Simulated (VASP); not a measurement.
# Cd (P6_3/mmc) in VASP: a series of runs

Cd is run at these levels: r2SCAN; tasks: single point, relaxation of cell and atoms.

Program: VASP 6.6.1. These are calculated values, not measurements. Logs are shortened: lines on timing, memory, paths and dates and some standing lists are left out, and cuts for length are marked.

### Step 1. The cell of the first run

It takes space group P6_3/mmc (No. 194, hexagonal). Conventional cell: a = 3.035 Å, b = 3.035 Å, c = 5.384 Å, α = 90.00°, β = 90.00°, γ = 120.00°. Within 4.0 Å of Cd (site symmetry -6m2) lie 12 Cd at 3.04 to 3.21 Å.

### Step 2. Single point, r2SCAN

POSCAR reads:

```
Cd
1.0
    3.0354525202      0.0000000000      0.0000000000
   -1.5177262601      2.6287789945      0.0000000000
    0.0000000000      0.0000000000      5.3835063766
Cd
2
Direct
    0.3333333333      0.6666666667      0.2500000000
    0.6666666667      0.3333333333      0.7500000000
```

INCAR.step1 reads:

```
PREC = Accurate ; ENCUT = 520
ISMEAR = -1 ; SIGMA = 0.1
LREAL = False ; LASPH = True
NELM = 60 ; NBANDS = 19
GGA = PE ; ALGO = Normal
EDIFF = 1E-4 ; LWAVE = True
LCHARG = False
```

INCAR.step2 reads:

```
PREC = Accurate ; ENCUT = 520
EDIFF = 1E-6 ; ISMEAR = -1
SIGMA = 0.1 ; LREAL = False
LASPH = True ; NELM = 60
ALGO = Normal ; ISIF = 2
LWAVE = False ; LCHARG = False
METAGGA = R2SCAN ; LMIXTAU = True
NBANDS = 19 ; ISTART = 1
```

KPOINTS reads:

```
Automatic mesh
0
Gamma
  8 8 4
```

Potentials or basis: VASP PAW PBE potentials, release 64 (Cd).

Command:

```bash
$ cat potpaw_PBE.64/Cd/POTCAR > POTCAR
$ cp INCAR.step1 INCAR
$ mpirun -np 1 vasp_std > vasp.out
$ cp INCAR.step2 INCAR
$ mpirun -np 1 vasp_std > vasp.out
```

OUTCAR:

```text
PREC = Accurate
   ENCUT = 520
   EDIFF = 1E-6
   ISMEAR = -1
   LREAL = False
   LASPH = True
   NELM = 60
   ISIF = 2
   METAGGA = R2SCAN
   ISTART = 1

 ion  position               nearest neighbor table
   1  0.333  0.667  0.250-   2 3.21   2 3.21   2 3.21   2 3.21   2 3.21   2 3.21
   2  0.667  0.333  0.750-   1 3.21   1 3.21   1 3.21   1 3.21   1 3.21   1 3.21

  LATTYP: Found a hexagonal cell.
 ALAT       =     3.0354525202
 C/A-ratio  =     1.7735432660

  Lattice vectors:

 A1 = (   3.0354525202,   0.0000000000,   0.0000000000)
 A2 = (  -1.5177262601,   2.6287789945,   0.0000000000)
 A3 = (   0.0000000000,   0.0000000000,   5.3835063766)

Analysis of symmetry for initial positions (statically):
=====================================================================
 Subroutine PRICEL returns:
 Original cell was already a primitive cell.

 Routine SETGRP: Setting up the symmetry group for a
 hexagonal supercell.

 Subroutine GETGRP returns: Found 24 space group operations
 (whereof 12 operations were pure point group operations)
 out of a pool of 24 trial point group operations.

The static configuration has the point symmetry D_3d.
 The point group associated with its full space group is D_6h.

Analysis of symmetry for dynamics (positions and initial velocities):
=====================================================================
 Subroutine PRICEL returns:
 Original cell was already a primitive cell.

 Routine SETGRP: Setting up the symmetry group for a
 hexagonal supercell.

 Subroutine GETGRP returns: Found 24 space group operations
 (whereof 12 operations were pure point group operations)
 out of a pool of 24 trial point group operations.

The dynamic configuration has the point symmetry D_3d.
 The point group associated with its full space group is D_6h.

 Subroutine INISYM returns: Found 24 space group operations
 (whereof 12 operations are pure point group operations),
 and found     1 'primitive' translations

----------------------------------------------------------------------------------------

                                     Primitive cell

  volume of cell :      42.9579

[... 80 lines left out ...]
   ISTART =      1    job   : 0-new  1-cont  2-samecut
   ICHARG =      0    charge: 1-file 2-atom 10-const
   ISPIN  =      1    spin polarized calculation?
   LNONCOLLINEAR =      F non collinear calculations
   LSORBIT =      F    spin-orbit coupling
   LASPH  =      T    aspherical Exc in radial PAW
   ENCUT  =  520.0 eV  38.22 Ry    6.18 a.u.   5.64  5.64 10.01*2*pi/ulx,y,z
   NELM   =     60;   NELMIN=  2; NELMDL=  0     # of ELM steps
   EDIFF  = 0.1E-05   stopping-criterion for ELM
   LREAL  =      F    real-space projection
   EDIFFG = 0.1E-04   stopping-criterion for IOM
   NSW    =      0    number of steps for IOM
   IBRION =     -1    ionic relax: 0-MD 1-quasi-New 2-CG
   NFREE  =      0    steps in history (QN), initial steepest desc. (CG)
   ISIF   =      2    stress and relaxation
   ISYM   =      2    0-nonsym 1-usesym 2-fastsym
   POTIM  = 0.5000    time-step for ionic-motion
   TEBEG  =    0.0;   TEEND  =   0.0 temperature during run
   PSTRESS=    0.0 pullay stress
   NELECT =      24.0000    total number of electrons
   NUPDOWN=      -1.0000    fix difference up-down
   EMIN   =  10.00;   EMAX   =-10.00  energy-range for DOS
   EFERMI =   0.00;   METHOD = LEGACY
   ISMEAR =    -1;   SIGMA  =   0.10  broadening in eV -4-tet -1-fermi 0-gaus
   EFERMI_NEDOS =   21; number of points for ismear=-14 and -15
   IALGO  =     38    algorithm
   IMIX   =      4    mixing-type and parameters
     AMIX     =   0.40;   BMIX     =  1.00
     AMIX_MAG =   1.60;   BMIX_MAG =  1.00
  volume/ion in A,a.u.               =      21.48       144.95
  Fermi-wavevector in a.u.,A,eV,Ry     =   1.348335  2.547983 24.735474  1.818006
  Thomas-Fermi vector in A             =   2.476012
   LORBIT       =      0    0 simple, 1 ext, 2 COOP (PROOUT), +10 PAW based schemes
   METAGGA = R2SCAN    functional components
   LHFCALC =     F    Hartree Fock is set to
   AEXX    =    0.0000 exact exchange contribution
   IVDW    =     0    specifies the selected vdW correction
   LEPSILON=     F    determine dielectric tensor
   LRPA    =     F    only Hartree local field effects (RPA)
 non-spin polarized calculation
  energy-cutoff  :      520.00
  volume of cell :       42.96
 maximum number of plane-waves:      1178
 NGX is ok and might be reduce to    24

 number of electron      23.9999999 magnetization

 Free energy of the ion-electron system (eV)
  ---------------------------------------------------
  ext. energy  EPLUGINS =         0.00000000
  ---------------------------------------------------
  free energy    TOTEN  =       -40.18903763 eV

  energy without entropy =      -40.17299447  energy(sigma->0) =      -40.18101605

 E-fermi :   2.8523     XC(G=0): -11.8630

 val. band max:        2.6114339353   @ k =   0.3750   0.1250   0.0000
 cond. band min:       2.8895022321   @ k =   0.3750   0.2500   0.5000
 fundamental gap:      0.2780682968
 Fermi energy:         2.8522829905

 k-point     1 :       0.0000    0.0000    0.0000
  band No.  band energies     occupation
      1      -7.3376      2.00000
      2      -6.9488      2.00000
      3      -6.6930      2.00000
      4      -6.6930      2.00000
      5      -6.6216      2.00000
      6      -6.6216      2.00000
[... 505 lines left out ...]
      6      -6.2583      2.00000
[... 11 lines left out ...]
     18      13.5473      0.00000
     19      16.1565      0.00000

 [... further k-points ...]

------------------------ aborting loop because EDIFF is reached ----------------------------------------

  FORCE on cell =-STRESS in cart. coord.  units (eV):
  Direction    XX          YY          ZZ          XY          YZ          ZX
  --------------------------------------------------------------------------------------
  -------------------------------------------------------------------------------------
  Total        0.1126356      0.1126356      0.0735149      0.0000000     -0.0000000      0.0000000
  in kB        4.2009124      4.2009124      2.7418466      0.0000000     -0.0000000      0.0000000
  external PRESSURE =       3.7145571 kB  Pullay stress =       0.0000000 kB

 VOLUME and BASIS-vectors are now :
 -----------------------------------------------------------------------------
  energy-cutoff  :      520.00
  volume of cell :       42.96
      direct lattice vectors                 reciprocal lattice vectors
     3.035452520  0.000000000  0.000000000     0.329440172  0.190202372  0.000000000
    -1.517726260  2.628778995  0.000000000     0.000000000  0.380404744  0.000000000
     0.000000000  0.000000000  5.383506377     0.000000000  0.000000000  0.185752543

 POSITION                                       TOTAL-FORCE (eV/Angst)
 -----------------------------------------------------------------------------------
     -0.00000      1.75252      1.34588        -0.000000      0.000000      0.000000
      1.51773      0.87626      4.03763         0.000000     -0.000000      0.000000
 -----------------------------------------------------------------------------------
    total drift:                               -0.000000      0.000000      0.000000

  FREE ENERGIE OF THE ION-ELECTRON SYSTEM (eV)
  ---------------------------------------------------
  free  energy   TOTEN  =       -40.1890376308 eV

  energy  without entropy=      -40.1729944731  energy(sigma->0) =      -40.18101605
```

OUTCAR.step1:

```text
PREC = Accurate
   ENCUT = 520
   ISMEAR = -1
   LREAL = False
   LASPH = True
[... 752 lines left out ...]
     -0.00000      1.75252      1.34588        -0.000000      0.000000      0.000000
      1.51773      0.87626      4.03763         0.000000     -0.000000      0.000000
 -----------------------------------------------------------------------------------
    total drift:                               -0.000000      0.000000      0.000000

  FREE ENERGIE OF THE ION-ELECTRON SYSTEM (eV)
  ---------------------------------------------------
  free  energy   TOTEN  =        -1.4732440185 eV

  energy  without entropy=       -1.4560286659  energy(sigma->0) =       -1.46463634
```

Wall time 51 s (1 thread of AMD EPYC 9R45 (Zen 5), shared host); peak memory 0.14 GiB.

Results:

- Free energy: -40.1890 eV
- Pressure: 0.4 GPa
- Band gap on the k mesh: zero (bands 12 and 13 overlap by 3.86 eV)

Caveat: the PAW data sets were made with another functional, which shifts forces and pressure a little.

### Step 3. Relaxation of cell and atoms, r2SCAN

This run uses another cell than the first one, of 21.59 Å³/atom.

POSCAR reads:

```
Cd
1.0
    2.9788700000      0.0000000000      0.0000000000
   -1.4894350000      2.5797770900      0.0000000000
    0.0000000000      0.0000000000      5.6176500000
Cd
2
Direct
    0.3333333333      0.6666666667      0.2500000000
    0.6666666667      0.3333333333      0.7500000000
```

INCAR.step1 reads:

```
SYSTEM = Cd
PREC     = Accurate       ! precision mode
ENCUT    = 600            ! plane-wave cutoff, eV
ISMEAR   = -1             ! smearing method
SIGMA    = 0.1            ! smearing width, eV
LREAL    = .FALSE.        ! projectors in reciprocal space
LASPH    = .TRUE.         ! aspherical terms in the spheres
NELM     = 100            ! most SCF steps
GGA      = PE             ! functional
ALGO     = Normal         ! electronic algorithm
EDIFF    = 1E-4           ! SCF threshold, eV
LWAVE    = .TRUE.         ! write WAVECAR
LCHARG   = .FALSE.        ! write CHGCAR
```

INCAR.step2 reads:

```
SYSTEM = Cd
PREC     = Accurate       ! precision mode
ENCUT    = 600            ! plane-wave cutoff, eV
EDIFF    = 1E-7           ! SCF threshold, eV
ISMEAR   = -1             ! smearing method
SIGMA    = 0.1            ! smearing width, eV
LREAL    = .FALSE.        ! projectors in reciprocal space
LASPH    = .TRUE.         ! aspherical terms in the spheres
NELM     = 100            ! most SCF steps
ALGO     = Normal         ! electronic algorithm
ISIF     = 3              ! what is computed and relaxed
LWAVE    = .FALSE.        ! write WAVECAR
LCHARG   = .FALSE.        ! write CHGCAR
METAGGA  = R2SCAN         ! meta-GGA
LMIXTAU  = .TRUE.       
IBRION   = 2              ! ionic algorithm
NSW      = 60             ! ionic steps
EDIFFG   = -0.01          ! ionic threshold
ISTART   = 1
```

KPOINTS reads:

```
Automatic mesh
0
G
  8 8 4
  0 0 0
```

Potentials or basis: VASP PAW PBE potentials, release 64 (Cd).

Command:

```bash
$ cat potpaw_PBE.64/Cd/POTCAR > POTCAR
$ cp INCAR.step1 INCAR
$ mpirun -np 1 vasp_std > vasp.out
$ cp INCAR.step2 INCAR
$ mpirun -np 1 vasp_std > vasp.out
```

Wall time 7.9 min (1 thread of AMD EPYC 9R45 (Zen 5), shared host); peak memory 0.16 GiB.

It converged, with:

```yaml
Free_energy: -40.1894 eV
Relaxed_volume: 21.58 Å³/atom
Relaxed_cell: a = 3.044 Å, b = 3.044 Å, c = 5.379 Å, α = 90.00°, β = 90.00°, γ = 120.00°
Space_group_after_relaxing_to_0.1_Å: P6_3/mmc (No. 194)
Energy_gained_by_relaxing: 6.7 meV/atom
Ionic_steps: 10
Pressure_after_relaxing: 0.0 GPa
Band_gap_on_the_k_mesh: zero (bands 12 and 13 overlap by 3.84 eV)
```

Stress tensor (GPa, compression positive):
```
-0.07  0.00  0.00
 0.00 -0.07  0.00
 0.00  0.00  0.01
```

The path:
| step | energy change (eV) | largest force (eV/Å) | pressure (GPa) | volume (Å³) |
| --- | --- | --- | --- | --- |
| 1 | 0.0000 | 0.0000 | 1.01 | 43.17 |
| 2 | -0.0075 | 0.0000 | -0.46 | 44.02 |
| 3 | -0.0076 | 0.0000 | -0.54 | 44.08 |
| 4 | -0.0098 | 0.0000 | -0.30 | 43.75 |
| 5 | -0.0125 | 0.0000 | 0.34 | 43.01 |
| 6 | -0.0125 | 0.0000 | 0.55 | 42.81 |
| 7 | -0.0131 | 0.0000 | 0.25 | 42.91 |
| 8 | -0.0131 | 0.0000 | 0.24 | 42.91 |
| 9 | -0.0133 | 0.0000 | 0.04 | 43.08 |
| 10 | -0.0133 | 0.0000 | -0.04 | 43.16 |

Final structure:
```
Cd
1.0
     3.04384    0.00000    0.00000
    -1.52192    2.63604    0.00000
     0.00000    0.00000    5.37867
Cd
2
Direct
  0.33333 0.66667 0.25000
  0.66667 0.33333 0.75000
```

Levels at points of the mesh, in eV from the Fermi level:
```tsv
k point	band 9	band 10	band 11	band 12	band 13	band 14	band 15	band 16
(0.00, 0.00, 0.00)	-9.13	-8.78	-8.78	-2.74	-2.28	13.01	14.65	14.66
(0.50, 0.00, 0.00)	-8.58	-8.55	-2.51	-2.11	2.61	3.35	3.83	5.77
(0.00, 0.00, 0.50)	-8.92	-8.92	-7.44	-7.44	5.15	5.15	14.98	14.98
(0.50, 0.00, 0.50)	-8.56	-8.56	-1.60	-1.60	0.10	0.10	9.45	9.45
```

Caveat: the PAW data sets were made with another functional, which shifts forces and pressure a little.

The gap in the log of VASP goes by the Fermi energy; the results here count the filled bands.